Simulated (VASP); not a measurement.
# Zn24O23 (a cell with a defect) in VASP: further runs, part 2 of 3

VASP 6.6.1.

## Step 3: Single point, PBE (atoms taken out, then relaxed in part)

Input file INCAR:

```
PREC = Accurate
ENCUT = 520
EDIFF = 1E-6
ISMEAR = 0
SIGMA = 0.01
LREAL = Auto
LASPH = T
NELM = 80
ALGO = Normal
ISIF = 2
LWAVE = F
LCHARG = T
GGA = PE
LELF = T
LVHAR = T
NBANDS = 242
NELECT = 424.0
LUSENCCL = F
```

Input file KPOINTS:

```
regular mesh
0
Gamma
  3 3 3
```

Input file POSCAR:

```
Zn24O23
1.0
   -3.2793907958      5.6800714764      5.2932332175
   -3.2793907959     -5.6800714763      5.2932332175
    6.5587815918     -0.0000000001      5.2932332175
Zn O
24 23
Direct
    0.3040360716      0.6373694049      0.4707027382
    0.6661258789      0.4977719071      0.3313710616
    0.0023848919      0.8323533863      0.6704831932
    0.1644385737      0.4980377282      0.8327925456
    0.4990200529      0.8371498598      0.1690515585
    0.1647043949     -0.0005407877      0.3311052404
    0.5038165265      0.3357182252      0.6656867196
    0.8380994253      0.6671398408      0.0007910846
    0.8341244179      0.1714327586      0.5004731741
    0.3338065075      0.1674577513      0.0047660920
    0.6650087660     -0.0016579006      0.8316754327
    0.0000544520      0.3333877853      0.1667211186
    0.3320200738      0.4946607894      0.1635119280
    0.6710659150      0.3290420877      0.0032872065
   -0.0031547387      0.6653534071      0.3279941227
    0.1613274561      0.3301785947      0.4986867404
    0.5096222115      0.6394466400      0.8791097008
    0.1678790445      0.8350828219      0.0029026606
    0.5017494886      0.1695693273      0.3345457112
    0.8362359940      0.5012123779      0.6684161552
    0.8366205398      0.0043992483      0.1623754210
    0.3061133067      0.0457763674      0.6762888782
    0.7124430341      0.8429555448      0.4727799734
   -0.0042912457      0.1699538732      0.8377325817
    0.7914061567      0.6240539553      0.4602462428
    0.1254391741      0.9598336147      0.7955257339
    0.2907206220      0.6269129094      0.9580728233
    0.6265002813      0.9621924005      0.2921058408
    0.2935795761      0.1247394900      0.4573872886
    0.6288590672      0.4587725074      0.7931669480
    0.9599566303      0.7956181236      0.1264976078
    0.9598309411      0.2932899636      0.6289514569
    0.4622847902      0.2931642744      0.1266232969
    0.7907241419      0.1240574753      0.9573908086
    0.1282944088      0.4616277421      0.2949610755
    0.4603027003      0.6269081125      0.2903324669
    0.7941714494      0.4609523175      0.1259321850
    0.1236658002      0.7936360336      0.4602414459
    0.2935747792      0.4569991335      0.6269693670
    0.6271755890      0.7935328625      0.9611317149
    0.2938829224      0.9600932362      0.1273157516
    0.6267599029      0.2939824182      0.4605495890
    0.9606490849      0.6272162557      0.7934265695
    0.9592655183      0.1275047827      0.2942856508
    0.4601995292      0.1277983816      0.7938422557
    0.7944650483      0.9605089223      0.6268661959
    0.1276189842      0.2925988516      0.9608381161
```

Potentials or basis: VASP PAW PBE potentials, release 64 (Zn, O).

Started as:

```bash
$ cat potpaw_PBE.64/Zn/POTCAR potpaw_PBE.64/O/POTCAR > POTCAR
$ mpirun -np 1 vasp_std > vasp.out
```

OUTCAR:

```text
PREC = Accurate
   ENCUT = 520
   EDIFF = 1E-6
   ISMEAR = 0
   LREAL = Auto
   LASPH = T
   NELM = 80
   ISIF = 2
   GGA = PE
   NELECT = 424.0

 ion  position               nearest neighbor table
   1  0.304  0.637  0.471-  36 1.92  38 1.92  39 1.92  16 2.93  13 2.93  15 2.93
   2  0.666  0.498  0.331-  42 1.99  37 1.99  36 2.00  25 2.01
   3  0.002  0.832  0.670-  43 1.98  26 1.99  38 2.00  46 2.02
   4  0.164  0.498  0.833-  43 1.99  47 1.99  39 2.00  27 2.01
   5  0.499  0.837  0.169-  41 1.98  28 1.99  36 2.00  40 2.02
   6  0.165  0.999  0.331-  41 1.99  44 1.99  38 2.00  29 2.01
   7  0.504  0.336  0.666-  42 1.98  30 1.99  39 2.00  45 2.02
   8  0.838  0.667  0.001-  43 1.99  31 1.99  37 1.99  40 2.03
   9  0.834  0.171  0.500-  42 1.99  32 1.99  44 1.99  46 2.03
  10  0.334  0.167  0.005-  41 1.99  33 1.99  47 1.99  45 2.03
  11  0.665  0.998  0.832-  45 1.99  46 1.99  40 1.99  34 2.00
  12  0.000  0.333  0.167-  47 2.00  37 2.00  44 2.00  35 2.04
  13  0.332  0.495  0.164-  33 1.97  35 1.98  27 2.01  36 2.05   1 2.93  17 2.94
  14  0.671  0.329  0.003-  34 1.97  33 1.99  37 2.00  30 2.04  17 2.98
  15  0.997  0.665  0.328-  31 1.97  35 1.98  25 2.01  38 2.05   1 2.93  23 2.94
  16  0.161  0.330  0.499-  32 1.97  35 1.98  29 2.01  39 2.05   1 2.93  22 2.94
  17  0.510  0.639  0.879-  30 1.91  27 1.91  40 1.92  13 2.94  14 2.98
[... 28 lines left out ...]
  46  0.794  0.961  0.627-  23 1.92  11 1.99   3 2.02   9 2.03
  47  0.128  0.293  0.961-   4 1.99  10 1.99  12 2.00  24 2.00

  LATTYP: Found a trigonal (rhomboedric) cell.
 ALAT       =     8.4282817860
 COS(alpha) =     0.0916368598

  Lattice vectors:

 A1 = (  -3.2793907958,   5.6800714764,   5.2932332175)
 A2 = (  -3.2793907959,  -5.6800714763,   5.2932332175)
 A3 = (   6.5587815918,  -0.0000000001,   5.2932332175)

Analysis of symmetry for initial positions (statically):
=====================================================================
 Subroutine PRICEL returns:
[... 219 lines left out ...]
  Thomas-Fermi vector in A             =   2.580967
   LORBIT       =      0    0 simple, 1 ext, 2 COOP (PROOUT), +10 PAW based schemes
   GGA     = PE    functional components
   LHFCALC =     F    Hartree Fock is set to
   AEXX    =    0.0000 exact exchange contribution
   IVDW    =     0    specifies the selected vdW correction
   LEPSILON=     F    determine dielectric tensor
   LRPA    =     F    only Hartree local field effects (RPA)
 non-spin polarized calculation
 Gauss-broadening in eV      SIGMA  =   0.01
  energy-cutoff  :      520.00
  volume of cell :      591.59
 maximum number of plane-waves:     15956
   NGX = 31   NGY = 31   NGZ = 31

 number of electron     424.0000002 magnetization

 Free energy of the ion-electron system (eV)
  ---------------------------------------------------
  ext. energy  EPLUGINS =         0.00000000
  ---------------------------------------------------
  free energy    TOTEN  =      -209.35458166 eV

  energy without entropy =     -209.35458166  energy(sigma->0) =     -209.35458166

 E-fermi :   0.8521     XC(G=0): -10.5437

 val. band max:        0.7798925835   @ k =   0.0000   0.0000   0.0000
 cond. band min:       1.4004088196   @ k =   0.0000   0.0000   0.0000
 fundamental gap:      0.6205162361
 Fermi energy:         0.8520692029

 k-point     1 :       0.0000    0.0000    0.0000
  band No.  band energies     occupation
      1     -17.0834      2.00000
      2     -16.7112      2.00000
      3     -16.7112      2.00000
      4     -16.6861      2.00000
      5     -16.6370      2.00000
      6     -16.6370      2.00000
[... 1351 lines left out ...]
    223       6.2626      0.00000
    224       6.5521      0.00000
 [bands above 224 left out]

------------------------ aborting loop because EDIFF is reached ----------------------------------------

  FORCE on cell =-STRESS in cart. coord.  units (eV):
  Direction    XX          YY          ZZ          XY          YZ          ZX
  --------------------------------------------------------------------------------------
  -------------------------------------------------------------------------------------
  Total       -3.0671758     -3.0671758     -3.3285346     -0.0000000      0.0000000     -0.0000000
  in kB       -8.3067281     -8.3067281     -9.0145574     -0.0000000      0.0000000     -0.0000000
  external PRESSURE =      -8.5426712 kB  Pullay stress =       0.0000000 kB

 VOLUME and BASIS-vectors are now :
 -----------------------------------------------------------------------------
  energy-cutoff  :      520.00
  volume of cell :      591.59
      direct lattice vectors                 reciprocal lattice vectors
    -3.279390796  5.680071476  5.293233218    -0.050822448  0.088027061  0.062973483
    -3.279390796 -5.680071476  5.293233218    -0.050822448 -0.088027061  0.062973483
     6.558781592 -0.000000000  5.293233218     0.101644895 -0.000000000  0.062973483

 POSITION                                       TOTAL-FORCE (eV/Angst)
 -----------------------------------------------------------------------------------
     -0.00000     -1.89336      7.47462         0.000000     -0.000000      0.026608
     -1.64349      0.95626      7.91481        -0.000000     -0.005287      0.003567
      1.66012     -4.71428      7.96749        -0.004540     -0.005634     -0.000493
      3.28959     -1.89487      7.91481        -0.004578      0.002644      0.003567
     -3.27305     -1.92060      7.96749        -0.002610      0.006749     -0.000493
     -1.64610     -4.74147      7.91481         0.004579      0.002643      0.003567
[... 39 lines left out ...]
     -1.64377     -0.94314     12.60764         0.007469     -0.005771      0.034029
      4.92387     -0.93710      7.31025        -0.000370      0.005730     -0.000845
 -----------------------------------------------------------------------------------
    total drift:                               -0.000130     -0.001432      0.002185

  FREE ENERGIE OF THE ION-ELECTRON SYSTEM (eV)
  ---------------------------------------------------
  free  energy   TOTEN  =      -209.3545816555 eV

  energy  without entropy=     -209.3545816555  energy(sigma->0) =     -209.35458166
```

Run time: 5.4 min. Hardware: 1 × NVIDIA H100 80GB with 1 thread of AMD EPYC 7R13 (Zen 3), shared host; peak memory 1.9 GiB.

What came out:

| Item | Value |
| --- | --- |
| Free energy | -209.3546 eV |
| Largest force | 0.042 eV/Å |

Forces on the atoms (eV/Å):
```
Zn   0.000  0.000  0.027
Zn   0.000 -0.005  0.004
Zn  -0.005 -0.006  0.000
Zn  -0.005  0.003  0.004
Zn  -0.003  0.007  0.000
Zn   0.005  0.003  0.004
Zn   0.007 -0.001  0.000
Zn  -0.002 -0.006 -0.003
Zn   0.006  0.001 -0.003
Zn  -0.004  0.004 -0.003
Zn   0.000  0.000  0.001
Zn   0.000  0.000  0.011
Zn  -0.006 -0.005  0.012
Zn  -0.010 -0.009  0.001
Zn   0.008 -0.002  0.012
Zn  -0.002  0.008  0.012
Zn  -0.025 -0.015 -0.007
Zn  -0.001  0.002 -0.004
Zn   0.002 -0.001 -0.004
Zn  -0.002 -0.002 -0.004
Zn   0.012 -0.004  0.001
Zn  -0.001  0.029 -0.007
Zn   0.025 -0.014 -0.007
Zn  -0.003  0.013  0.001
O    0.021  0.028 -0.023
O    0.032 -0.010 -0.014
O    0.014 -0.033 -0.023
O   -0.025 -0.023 -0.014
O   -0.035  0.004 -0.023
O   -0.007  0.033 -0.014
O   -0.004 -0.008  0.000
O    0.009  0.000  0.000
O   -0.005  0.007  0.000
O    0.000  0.000 -0.018
O    0.000  0.000 -0.014
O   -0.033  0.017 -0.001
O   -0.005 -0.003 -0.001
O    0.002 -0.037 -0.001
O    0.031  0.020 -0.001
O   -0.009 -0.004  0.034
O   -0.003 -0.001  0.000
O    0.001  0.003  0.000
O    0.003 -0.002  0.000
O    0.005 -0.003 -0.001
O    0.001  0.009  0.034
O    0.007 -0.006  0.034
O    0.000  0.006 -0.001
```

Levels at points of the mesh, in eV from the Fermi level:
```csv
k point,band 208,band 209,band 210,band 211,band 212,band 213,band 214,band 215,band 216,band 217
"(0.00, 0.00, 0.00)",-0.77,-0.77,-0.14,-0.07,-0.07,0.55,3.12,3.92,3.92,3.97
```

Caveat: the cell carries a net charge on a neutralising background, which shifts energy and pressure; the cell differs from its parent crystal (atoms taken out, then relaxed in part); the cell is charged against a uniform background, so pressure and absolute levels hang on convention.

## Step 4: Single point, PBE, collinear spin (atoms taken out, then relaxed in part)

Input file INCAR:

```
SYSTEM = Zn24O23
  PREC = Accurate
  ENCUT = 520
  EDIFF = 1E-6
  ISMEAR = 0
  SIGMA = 0.01
  LREAL = Auto
  LASPH = .TRUE.
  NELM = 150
  ALGO = Normal
  ISIF = 2
  LWAVE = .FALSE.
  LCHARG = .FALSE.
  ISPIN = 2
  MAGMOM = 0.25 0 0 0 0 0 0 0 0 0 0 0 0 0 0 0 0.25 0 0 0 0 0.25 0.25 0 0 0 0 0 0 0 0 0 0 0 0 0 0 0 0 0 0 0 0 0 0 0 0
  LORBIT = 11
  GGA = PE
  NBANDS = 246
  NELECT = 425.0
  LUSENCCL = .FALSE.
```

Input file KPOINTS:

```
Automatic mesh
0
Gamma
  2 2 2
  0.5 0.5 0.5
```

Input file POSCAR:

```
Zn24O23
1.0
   -3.2793907958      5.6800714764      5.2932332175
   -3.2793907959     -5.6800714763      5.2932332175
    6.5587815918     -0.0000000001      5.2932332175
Zn O
24 23
Direct
    0.3232730792      0.6566064125      0.4899397459
    0.6672533379      0.4988407513      0.3328329046
    0.0001529613      0.8323984770      0.6686494455
    0.1655074179      0.4994995712      0.8339200046
    0.4990651437      0.8353161121      0.1668196280
    0.1661662379      0.0005866713      0.3321740846
    0.5019827788      0.3334862947      0.6657318103
    0.8350726436      0.6668537062      0.0007548373
    0.8340881706      0.1684059769      0.5001870395
    0.3335203729      0.1674215039      0.0017393102
    0.6663585010     -0.0003081657      0.8330251676
    0.0003454788      0.3336788121      0.1670121455
    0.3332853567      0.4986783443      0.1656909607
    0.6684571754      0.3324824390      0.0010498984
   -0.0009757060      0.6666186901      0.3320116776
    0.1653450110      0.3323576273      0.4999520234
    0.5030833208      0.6588803548      0.8465080743
    0.1667814522      0.8344424899      0.0015850870
    0.5011091565      0.1682517537      0.3334481189
    0.8349184203      0.5001147855      0.6677758232
    0.8343832317      0.0017905087      0.1658157723
    0.3255470214      0.0131747410      0.6697499874
    0.6798414077      0.8364166541      0.4922136881
   -0.0008508944      0.1677165650      0.8351238420
    0.7915098502      0.6265889568      0.4609576628
    0.1273662415      0.9588905199      0.7929588153
    0.2932556234      0.6276243294      0.9581765168
    0.6255571866      0.9596254819      0.2940329082
    0.2942909961      0.1248431835      0.4599222901
    0.6262921486      0.4606995749      0.7922238532
    0.9596314801      0.7940945171      0.1270334927
    0.9603668260      0.2929648134      0.6274278505
    0.4607611838      0.2937001593      0.1262981468
    0.7922992970      0.1256326303      0.9589659637
    0.1275232197      0.4608565531      0.2941898864
    0.4604178622      0.6276061989      0.2934790866
    0.7935353135      0.4603334254      0.1263919837
    0.1268124199      0.7937511955      0.4609395322
    0.2942728656      0.4601457532      0.6270845288
    0.6259012522      0.7929737734      0.9591599871
    0.2932261688      0.9603459419      0.1266420133
    0.6270126086      0.2933086800      0.4598928354
    0.9599753467      0.6265595021      0.7936792752
    0.9597253170      0.1268686468      0.2936667587
    0.4596404401      0.1258266538      0.7925679189
    0.7924933205      0.9592345856      0.6263071068
    0.1270000920      0.2930586504      0.9602019801
```

Started as:

```bash
$ cat potpaw_PBE.64/Zn/POTCAR potpaw_PBE.64/O/POTCAR > POTCAR
$ mpirun -np 1 vasp_std > vasp.out
```

Wall time 4.1 min (1 × NVIDIA H100 80GB with 1 thread of AMD EPYC 7R13 (Zen 3), shared host); peak memory 1.8 GiB.

The run converged. Its results:

| Quantity | Value |
| --- | --- |
| Free energy | -207.1294 eV |
| Largest force | 0.057 eV/Å |
| Net moment | 1.00 μB per cell |
| Site moments | Zn +0.03, +0.00, -0.00, +0.01, +0.04 (each value once); O +0.02, +0.01 (each value once) μB |
| Valence electrons inside the program's atomic spheres | Zn 10.77, 10.79, 10.78 (each value once); O 4.98, 4.99 (each value once) |

Forces on the atoms (eV/Å):
```
Zn   0.000  0.000  0.045
Zn  -0.001 -0.001  0.003
Zn  -0.003 -0.007 -0.001
Zn   0.000  0.001  0.003
Zn  -0.004  0.006 -0.001
Zn   0.001 -0.001  0.003
Zn   0.007  0.001 -0.001
Zn   0.000 -0.005 -0.002
Zn   0.004  0.003 -0.002
Zn  -0.004  0.002 -0.002
Zn   0.000  0.000 -0.002
Zn   0.000  0.000  0.005
Zn  -0.003 -0.006  0.007
Zn  -0.006 -0.005  0.001
Zn   0.007  0.000  0.007
Zn  -0.004  0.006  0.007
Zn  -0.047 -0.028 -0.016
Zn   0.000  0.001 -0.003
Zn   0.001  0.000 -0.003
Zn  -0.001  0.000 -0.003
Zn   0.008 -0.002  0.001
Zn  -0.001  0.055 -0.016
Zn   0.048 -0.027 -0.016
Zn  -0.002  0.008  0.001
O    0.008  0.019 -0.012
O    0.019 -0.008 -0.009
O    0.013 -0.017 -0.012
O   -0.016 -0.013 -0.009
O   -0.021 -0.003 -0.012
O   -0.003  0.021 -0.009
O   -0.004 -0.004  0.000
O    0.005 -0.002  0.000
O   -0.001  0.005  0.000
O    0.000  0.000 -0.005
O    0.000  0.000 -0.004
O   -0.018  0.011 -0.001
O   -0.003 -0.002 -0.001
O    0.000 -0.021 -0.001
O    0.018  0.010 -0.001
O   -0.004  0.001  0.024
O   -0.002 -0.002 -0.003
O   -0.001  0.002 -0.003
O    0.003  0.000 -0.003
O    0.003 -0.002 -0.001
O    0.003  0.003  0.024
O    0.001 -0.004  0.024
O    0.000  0.004 -0.001
```

Levels at points of the mesh, in eV from the Fermi level:
Spin up:
| k point | band 211 | band 212 | band 213 | band 214 | band 215 | band 216 |
| --- | --- | --- | --- | --- | --- | --- |
| (0.25, 0.25, 0.25) | -1.16 | -1.15 | -0.11 | 1.23 | 2.28 | 2.43 |
Spin down:
```
           k point  band 210  band 211  band 212  band 213  band 214  band 215
(0.25, 0.25, 0.25)     -1.54     -1.14     -1.14      0.25      1.44      2.39
```

Caveat: the cell carries a net charge on a neutralising background, which shifts energy and pressure; the cell differs from its parent crystal (atoms taken out, then relaxed in part); the cell is charged against a uniform background, so pressure and absolute levels hang on convention.

(Continued in part 3 of 3.)
